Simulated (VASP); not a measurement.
# ZnS (F-43m) in VASP: a series of runs

ZnS is run at these levels: LDA; tasks: elastic constants.

Everything below comes from runs of VASP 6.6.1. Logs are shortened: lines on timing, memory, paths and dates and some standing lists are left out, and cuts for length are marked.

## 1. The cell of the first run

Symmetry: F-43m, No. 216, cubic system. Conventional cell: a = 5.207 Å, b = 5.207 Å, c = 5.207 Å, α = 90.00°, β = 90.00°, γ = 90.00°. Zn (site symmetry -43m) has 4 S at 2.25 Å within 3.0 Å. S (site symmetry -43m) has 4 Zn at 2.25 Å within 3.0 Å.

## 2. Elastic constants, LDA

Contents of INCAR:

```
ALGO = Normal ; EDIFF = 1E-8
ENCUT = 600 ; IBRION = 6
ISIF = 3 ; ISMEAR = 0
LASPH = True ; LCHARG = False
LREAL = False ; LWAVE = False
NELM = 100 ; NFREE = 2
NSW = 1 ; POTIM = 0.015
PREC = Accurate ; SIGMA = 0.01
```

Contents of KPOINTS:

```
k-points
0
Gamma
  8 8 8
```

Contents of POSCAR:

```
ZnS
1.0
    0.0000000000      2.6033324864      2.6033324864
    2.6033324864      0.0000000000      2.6033324864
    2.6033324864      2.6033324864      0.0000000000
Zn S
1 1
Direct
    0.7500000000      0.7500000000      0.7500000000
    0.0000000000      0.0000000000      0.0000000000
```

Potentials or basis: VASP PAW LDA potentials, release 64 (Zn, S).

On the command line:

```bash
$ cat potpaw_LDA.64/Zn/POTCAR potpaw_LDA.64/S/POTCAR > POTCAR
$ mpirun -np 1 vasp_std > vasp.out
```

OUTCAR:

```text
EDIFF = 1E-8
   ENCUT = 600
   IBRION = 6
   ISIF = 3
   ISMEAR = 0
   LASPH = True
   LREAL = False
   NELM = 100
   NFREE = 2
   NSW = 1
   POTIM = 0.015
   PREC = Accurate

 ion  position               nearest neighbor table
   1  0.750  0.750  0.750-   2 2.25   2 2.25   2 2.25   2 2.25
   2  0.000  0.000  0.000-   1 2.25   1 2.25   1 2.25   1 2.25

  LATTYP: Found a face centered cubic cell.
 ALAT       =     5.2066649728

  Lattice vectors:

 A1 = (   0.0000000000,   2.6033324864,   2.6033324864)
 A2 = (   2.6033324864,   0.0000000000,   2.6033324864)
 A3 = (   2.6033324864,   2.6033324864,   0.0000000000)

Analysis of symmetry for initial positions (statically):
=====================================================================
 Subroutine PRICEL returns:
 Original cell was already a primitive cell.

 Routine SETGRP: Setting up the symmetry group for a
 face centered cubic supercell.

 Subroutine GETGRP returns: Found 24 space group operations
 (whereof 24 operations were pure point group operations)
 out of a pool of 48 trial point group operations.

The static configuration has the point symmetry T_d .

Analysis of symmetry for dynamics (positions and initial velocities):
=====================================================================
 Subroutine PRICEL returns:
 Original cell was already a primitive cell.

 Routine SETGRP: Setting up the symmetry group for a
 face centered cubic supercell.

 Subroutine GETGRP returns: Found 24 space group operations
 (whereof 24 operations were pure point group operations)
 out of a pool of 48 trial point group operations.

The dynamic configuration has the point symmetry T_d .

 Subroutine INISYM returns: Found 24 space group operations
 (whereof 24 operations are pure point group operations),
 and found     1 'primitive' translations

----------------------------------------------------------------------------------------

[... 718 lines left out ...]
      8       0.2584      2.00000
      9       1.2802      2.00000
     10       8.0861      0.00000
     11       8.7291      0.00000
     12      10.9921      0.00000
     13      12.2106      0.00000

 [... further k-points ...]

------------------------ aborting loop because EDIFF is reached ----------------------------------------

  FORCE on cell =-STRESS in cart. coord.  units (eV):
  Direction    XX          YY          ZZ          XY          YZ          ZX
  --------------------------------------------------------------------------------------
  -------------------------------------------------------------------------------------
  Total        1.1650216      1.1679781      1.1679781      0.0000000      0.1361589      0.0000000
  in kB       52.8963448     53.0305814     53.0305814      0.0000000      6.1821235      0.0000000
  external PRESSURE =      52.9858359 kB  Pullay stress =       0.0000000 kB
[... 17 lines left out ...]
  FREE ENERGIE OF THE ION-ELECTRON SYSTEM (eV)
  ---------------------------------------------------
  free  energy   TOTEN  =        -8.1754460582 eV

  energy  without entropy=       -8.1754460582  energy(sigma->0) =       -8.17544606

 INTERNAL STRAIN TENSORS FROM STRAINED CELLS
 ============================================

 INTERNAL STRAIN TENSOR FOR ION    1 for displacements in x,y,z  (eV/Angst):
          X           Y           Z          XY          YZ          ZX
  --------------------------------------------------------------------------------
  x     0.00000    -0.00000    -0.00000     0.00000     9.08429     0.00000
  y     0.00000     0.00000    -0.00000     0.00000    -0.00000     9.08503
  z     0.00000    -0.00000    -0.00000     9.08461     0.00000    -0.00000

 INTERNAL STRAIN TENSORS FROM DISPLACED ATOMS
 ============================================

 INTERNAL STRAIN TENSOR FOR ION    1 for displacements in x,y,z  (eV/Angst):
          X           Y           Z          XY          YZ          ZX
  --------------------------------------------------------------------------------
  x    -0.00000     0.00000     0.00000     0.00000     9.07709     0.00000
  y     0.00000     0.00000     0.00000     0.00000     0.00000     9.07709
  z     0.00000     0.00000    -0.00000     9.07709     0.00000     0.00000

 INTERNAL STRAIN TENSOR FOR ION    2 for displacements in x,y,z  (eV/Angst):
          X           Y           Z          XY          YZ          ZX
  --------------------------------------------------------------------------------
  x     0.00000     0.00000     0.00000     0.00000    -9.07927     0.00000
  y     0.00000     0.00000     0.00000     0.00000     0.00000    -9.07927
  z     0.00000     0.00000     0.00000    -9.07927     0.00000     0.00000

 Eigenvectors and eigenvalues of the dynamical matrix
 ----------------------------------------------------

   1 f  =    9.561271 THz    60.075237 2PiTHz  318.929666 cm-1    39.542221 meV
             X         Y         Z           dx          dy          dz
      3.904999  3.904999  3.904999    -0.573590    0.000000    0.000000
      0.000000  0.000000  0.000000     0.819143    0.000000    0.000000
[... 21 lines left out ...]
   6 f/i=    0.000257 THz     0.001616 2PiTHz    0.008580 cm-1     0.001064 meV
             X         Y         Z           dx          dy          dz
      3.904999  3.904999  3.904999    -0.819143    0.000000    0.000000
      0.000000  0.000000  0.000000    -0.573590    0.000000    0.000000

--------------------------------------------------------------------------------------------------------

 ELASTIC MODULI CONTR FROM IONIC RELAXATION (kBar)
 Direction    XX          YY          ZZ          XY          YZ          ZX
 --------------------------------------------------------------------------------
 XX          -0.0000      0.0000      0.0000      0.0000      0.0000      0.0000
 YY           0.0000     -0.0000      0.0000      0.0000      0.0000     -0.0000
 ZZ           0.0000      0.0000     -0.0000      0.0000      0.0000      0.0000
 XY           0.0000      0.0000      0.0000   -464.9650      0.0000      0.0000
 YZ           0.0000      0.0000      0.0000      0.0000   -464.9650      0.0000
 ZX           0.0000     -0.0000      0.0000      0.0000      0.0000   -464.9650
 --------------------------------------------------------------------------------

 TOTAL ELASTIC MODULI (kBar)
 Direction    XX          YY          ZZ          XY          YZ          ZX
 --------------------------------------------------------------------------------
 XX        1319.9041    898.0093    898.0093      0.0000      0.0000     -0.0000
 YY         898.0093   1319.9041    898.0093     -0.0000      0.0000      0.0000
 ZZ         898.0093    898.0093   1319.9041      0.0000     -0.0000     -0.0000
 XY           0.0000     -0.0000      0.0000    517.8882      0.0000      0.0000
 YZ           0.0000      0.0000     -0.0000      0.0000    517.8882      0.0000
 ZX          -0.0000      0.0000     -0.0000      0.0000      0.0000    517.8882
 --------------------------------------------------------------------------------
```

It took 5.7 min on 1 thread of Intel Xeon 6975P-C (Granite Rapids), shared host; peak memory 0.28 GiB.

What came out:

```yaml
Elastic_constants_C11_C12_C44: 137, 95, 52 GPa
Voigt_bulk_modulus: 109 GPa
Highest_phonon_frequency_at_Γ_LO-TO_splitting_left_out: 319 cm⁻¹
```

Phonon frequencies in cm⁻¹ (negative: imaginary):
```
              q point        frequencies
(0.000, 0.000, 0.000)  0 0 0 319 319 319
```

Elastic tensor in Voigt notation (GPa, in the Cartesian axes of the cell as first typed):
```
137  95  95   0   0   0
 95 137  95   0   0   0
 95  95 137   0   0   0
  0   0   0  52   0   0
  0   0   0   0  52   0
  0   0   0   0   0  52
```

Clamped-ion elastic tensor (GPa):
```
137  95  95   0   0   0
 95 137  95   0   0   0
 95  95 137   0   0   0
  0   0   0  98   0   0
  0   0   0   0  98   0
  0   0   0   0   0  98
```

Note on the elastic constants: the cell is under a pressure of 5.3 GPa, the mean of the first three numbers on OUTCAR's first "in kB" line. That line isn't among those quoted here. By the convention of its IBRION = 6 tables, VASP leaves the pressure out of the nine constants of the upper-left block (C11, C12, …, C33). The slopes of stress against strain, which give the moduli and decide stability, include it. So 5.3 GPa was added to those nine, and the others, such as C44, are unchanged. That makes C11 137 GPa in place of 132, and the Voigt bulk modulus 109 GPa in place of 104. The table in the OUTCAR excerpt is as VASP printed it.

Caveat: the cell is under stress, which shifts elastic constants.

## 3. Elastic constants, LDA

This run uses another cell than the first one, of 18.58 Å³/atom.

Contents of INCAR:

```
PREC     = Accurate       # precision mode
ENCUT    = 600            # plane-wave cutoff, eV
EDIFF    = 1E-8           # SCF threshold, eV
ISMEAR   = 0              # smearing method
SIGMA    = 0.01           # smearing width, eV
LREAL    = F              # projectors in reciprocal space
LASPH    = T              # aspherical terms in the spheres
NELM     = 60             # most SCF steps
ALGO     = Normal         # electronic algorithm
ISIF     = 3              # what is computed and relaxed
LWAVE    = F              # write WAVECAR
LCHARG   = F              # write CHGCAR
GGA      = CA             # functional
NBANDS   = 16             # bands
IBRION   = 6              # ionic algorithm
NFREE    = 2            
POTIM    = 0.015          # step
NSW      = 1              # ionic steps
```

Contents of KPOINTS:

```
Automatic mesh
0
Gamma
  8 8 8
```

Contents of POSCAR:

```
ZnS
1.0
    0.0000000000      2.6484702499      2.6484702499
    2.6484702499      0.0000000000      2.6484702499
    2.6484702499      2.6484702499      0.0000000000
Zn S
1 1
Direct
    0.7500000000      0.7500000000      0.7500000000
    0.0000000000      0.0000000000      0.0000000000
```

Potentials or basis: VASP PAW LDA potentials, release 64 (Zn, S).

On the command line:

```bash
$ cat potpaw_LDA.64/Zn/POTCAR potpaw_LDA.64/S/POTCAR > POTCAR
$ mpirun -np 1 vasp_std > vasp.out
```

Wall time 6.1 min (1 thread of Intel Xeon 6975P-C (Granite Rapids), shared host); peak memory 0.29 GiB.

The run converged. Its results:

- Elastic constants C11, C12, C44: 117, 72, 52 GPa
- Voigt bulk modulus: 87 GPa
- Highest phonon frequency at Γ, LO-TO splitting left out: 292 cm⁻¹

Phonon frequencies in cm⁻¹ (negative: imaginary):
| q point | frequencies |
| --- | --- |
| (0.000, 0.000, 0.000) | 0 0 0 292 292 292 |

Elastic tensor in Voigt notation (GPa, in the Cartesian axes of the cell as first typed):
```
117  72  72   0   0   0
 72 117  72   0   0   0
 72  72 117   0   0   0
  0   0   0  52   0   0
  0   0   0   0  52   0
  0   0   0   0   0  52
```

Clamped-ion elastic tensor (GPa):
```
117  72  72   0   0   0
 72 117  72   0   0   0
 72  72 117   0   0   0
  0   0   0  82   0   0
  0   0   0   0  82   0
  0   0   0   0   0  82
```
